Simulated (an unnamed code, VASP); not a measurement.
One calculation of NiPt2, two programs

```
Ni Pt
1.0
     4.49299    0.00000    0.00000
     0.00000    4.49299    0.00000
     0.00000    0.00000    4.49299
Ni Pt
2 4
Cartesian
  0.0000 0.0000 0.0000
  2.2465 2.2465 2.2465
  1.1232 1.1232 1.1232
  1.1232 3.3697 3.3697
  3.3697 3.3697 1.1232
  3.3697 1.1232 3.3697
```

Alike in both runs: task relaxation of cell and atoms; functional r2SCAN; k mesh 4 × 4 × 4; occupations gaussian, width 0.1 eV; no spin polarisation.

|  | VASP | unnamed code |
| --- | --- | --- |
| version | VASP 6.6.1 | unnamed code |
| potentials or method | VASP PAW PBE potentials, release 64 (Ni, Pt), cutoff 600 eV | scalar-relativistic, plane waves, PAW |
| valence electrons in the cell | 60 | 108 |

```tsv
	VASP	unnamed code	unnamed code less VASP
gap on the k mesh at the Fermi level, each at its own relaxed structure (eV)	none	none	-
relaxed volume (Å³/atom)	21.85	21.93	+0.077
relaxed length of the cell vector where the two differ most in proportion (Å)	5.080	5.086	+0.0060
```

VASP's potentials were made for PBE, not for r2SCAN. A gap of «none» marks a metal or a gap that the smearing closes. VASP's potentials hold 60 valence electrons a cell and the unnamed code's 108, so a difference there can come from the potentials and not from the codes.

Neither program's run includes spin-orbit coupling. Noted on VASP's run: the volume moved by over 15 %.

Time and hardware:

- unnamed code: 105 s of wall time on 1 thread of an Arm Neoverse V1, started by `dft run input.yaml --threads 1 --pin off --max-ram 2560MiB --backend cpu --events-out ev --progress --plain --runs-dir out`.

Each run was timed once on a shared host, so it is rough. The unnamed code's time covers its whole relaxation, of 6 steps. The unnamed code was a development build.
